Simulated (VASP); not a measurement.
Here is a VASP 6.6.1 calculation.

File INCAR:

```
  ALGO = Normal
  EDIFF = 1E-7
  ENCUT = 520
  GGA = PS
  ISIF = 2
  ISMEAR = -1
  LASPH = True
  LCHARG = False
  LREAL = False
  LWAVE = False
  NBANDS = 16
  NELM = 60
  PREC = Accurate
  SIGMA = 0.05
```

KPOINTS

```
k-points
0
Gamma
  11 11 11
```

The input POSCAR:

```
CuO
1.0
    0.0000000000      2.0733527743      2.0733527743
    2.0733527743      0.0000000000      2.0733527743
    2.0733527743      2.0733527743      0.0000000000
Cu O
1 1
Direct
    0.0294977200      0.0281008700      0.9080259900
    0.4705022800      0.4718991300      0.5919740100
```

Potentials or basis: VASP PAW PBE potentials, release 64 (Cu, O).

The run is started by

```sh
$ cat potpaw_PBE.64/Cu/POTCAR potpaw_PBE.64/O/POTCAR > POTCAR
$ mpirun -np 1 vasp_std > vasp.out
```

Estimate the band gap on the k mesh.

zero (an odd number of electrons rules out a gap without spin polarisation).

What does it give for the largest force?

1.355 eV/Å.

Predict the pressure.

25.5 GPa.

Stress tensor (GPa, compression positive):
```
27.45 -6.36  5.37
-6.36 26.34  5.11
 5.37  5.11 22.81
```

Caveat: the cell stands under pressure; the PAW data sets were made with another functional, which shifts forces and pressure a little; an odd number of electrons without spin polarisation forces a metal; a magnetic or distorted state may lie lower; semilocal functionals often make such compounds metallic where correlation or magnetic order opens a gap, which also shifts bond lengths. With open d or f shells a metallic result of PBEsol can be an artefact of self-interaction; +U or a hybrid may open a gap.

Time and hardware: the PBEsol single point behind this (2 atoms in its input) took 1.9 min of wall time on one MPI rank of Intel Xeon Platinum 8375C (Ice Lake). The host was shared, so the time is rough.
